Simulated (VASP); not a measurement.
A run of VASP 6.6.1 is set up as follows.

The input INCAR:

```
PREC = Accurate
ENCUT = 500
EDIFF = 1E-6
ISMEAR = 0
SIGMA = 0.1
LREAL = False
LASPH = True
NELM = 120
ALGO = Normal
ISIF = 2
LWAVE = False
LCHARG = False
GGA = PE
NBANDS = 14
GGA_COMPAT = False
```

The input KPOINTS:

```
Automatic mesh
0
Gamma
  9 9 9
```

Contents of POSCAR:

```
YB
1.0
    1.8058479147      1.0426067797      3.3744950950
   -1.8058479147      1.0426067797      3.3744950950
    0.0000000000     -2.0852135594      3.3744950950
Y B
1 1
Direct
    0.5000000000      0.5000000000      0.5000000000
    0.0000000000      0.0000000000      0.0000000000
```

Potentials or basis: VASP PAW PBE potentials, release 64 (Y_sv, B).

Run with:

```sh
$ cat potpaw_PBE.64/Y_sv/POTCAR potpaw_PBE.64/B/POTCAR > POTCAR
$ mpirun -np 1 vasp_std > vasp.out
```

Question: Predict the band gap on the k mesh.

Answer: Zero (bands 7 and 8 overlap by 2.45 eV).

Question: Estimate the pressure.

Answer: -0.1 GPa.

Timing: the PBE single point behind this (2 atoms in its input) took 74 s on one MPI rank of AMD EPYC (Zen 3). The host was shared with other jobs.
